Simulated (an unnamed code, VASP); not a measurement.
RuAuCl4 in VASP and in the unnamed code

```xyz
6
Lattice="5.5577 0.0000 0.0000 0.0000 5.5577 0.0000 0.0000 0.0000 5.5577" Properties=species:S:1:pos:R:3 pbc="T T T"
Ru    2.7788    2.7788    2.7788
Au    0.0000    0.0000    0.0000
Cl    1.4790    1.4790    1.4790
Cl    4.0787    4.0787    1.4790
Cl    4.0787    1.4790    4.0787
Cl    1.4790    4.0787    4.0787
```

Alike in both runs: functional PBE; k mesh 6 × 6 × 6; occupations gaussian, width 0.1 eV; collinear spin.

The unnamed code relaxed the structure, and its values are those at the end. VASP's run is a single point on that final structure, the one shown.

|  | VASP | unnamed code |
| --- | --- | --- |
| version | VASP 6.6.1 | unnamed code |
| potentials or method | VASP PAW PBE potentials, release 64 (Ru_pv, Au, Cl) | scalar-relativistic, plane waves, PAW |
| plane-wave cutoff (eV) | 520 | 420 |
| valence electrons in the cell | 53 | 63 |

The unnamed code gave:

* gap on the k mesh at the Fermi level (eV): none
* pressure (GPa): 0.0
* rms of the force components (eV/Å): 0.001
* net moment per atom (μB): 0.11
* size of the moment on the site where the two differ most (μB): 0.40

Task: Estimate VASP's values.

Result: gap on the k mesh at the Fermi level (eV): none; pressure (GPa): -0.1; rms of the force components (eV/Å): 0.006; net moment per atom (μB): 0.11; size of the moment on the site where the two differ most (μB): 0.47.

Site moments also hang on the region over which each program counts them. A gap of «none» marks a metal or a gap that the smearing closes. With one functional, cell and mesh, what is left measures potentials, basis and numerics. VASP's potentials hold 53 valence electrons a cell and the unnamed code's 63, so a difference there can come from the potentials and not from the codes.

Neither program's run includes spin-orbit coupling.

How long it took:

- unnamed code: 5.9 min of wall time on 1 thread of an Intel Xeon at 2.5 GHz (Skylake/Cascade Lake), started by `dft run input.yaml --threads 1 --pin off --max-ram 2560MiB --backend cpu --events-out ev --progress --plain --runs-dir out`.

Each run was timed once on a shared host, so it is rough. The unnamed code's time covers its whole relaxation, of 5 steps. The unnamed code was a development build. These times show the scale of the cost.
